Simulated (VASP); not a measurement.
Write the native input for VASP 6.6.1 that does the following.

| Quantity | Value |
| --- | --- |
| Task | single point |
| Functional | PBE |
| Potentials or basis | VASP PAW PBE potentials, release 64 (Hg, S) |
| Cutoff | 520 eV |
| k mesh | 1 × 1 × 1 |
| Occupations | gaussian, width 0.01 eV |
| Spin | no spin polarisation |
| Dipole correction | no |
| Further INCAR settings | ALGO = Normal; EDIFF = 1e-06; NBANDS = 26 |

The structure of Hg2S2 lies in POSCAR:

```
HgS
1.0
   11.3000000000      0.0000000000      0.0000000000
    0.0000000000      9.0000000000      0.0000000000
    0.0000000000      0.0000000000     13.7600000000
Hg S
2 2
Direct
    0.4999743400      0.5000000000      0.6730298000
    0.4999743400      0.5000000000      0.3270348800
    0.6017185800      0.5000000000      0.5000319800
    0.3982300900      0.5000000000      0.5000319800
```

The input as run:

INCAR

```
PREC     = Accurate       # precision mode
ENCUT    = 520            # plane-wave cutoff, eV
EDIFF    = 1E-6           # SCF threshold, eV
ISMEAR   = 0              # smearing method
SIGMA    = 0.01           # smearing width, eV
LREAL    = F              # projectors in reciprocal space
LASPH    = T              # aspherical terms in the spheres
NELM     = 80             # most SCF steps
ALGO     = Normal         # electronic algorithm
ISIF     = 2              # what is computed and relaxed
LWAVE    = F              # write WAVECAR
LCHARG   = T              # write CHGCAR
GGA      = PE             # functional
LELF     = T              # ELF
LVHAR    = T            
NBANDS   = 26             # bands
```

KPOINTS

```
Automatic mesh
0
Gamma
  1 1 1
```

Potentials or basis: VASP PAW PBE potentials, release 64 (Hg, S).

Command:

```bash
$ cat potpaw_PBE.64/Hg/POTCAR potpaw_PBE.64/S/POTCAR > POTCAR
$ mpirun -np 1 vasp_gam > vasp.out
```

Results of the run:

```
Largest force                   : 0.438 eV/Å
Gap between the frontier levels : 0.02 eV
```

Caveat: spin-orbit coupling is left out, which moves the levels of the heavy elements.

Wall time 2.6 min on 1 thread of Intel(R) Xeon(R) Platinum 8259CL CPU @ 2.50GHz (Skylake/Cascade Lake), with other jobs on the host, peak memory 1.1 GiB.
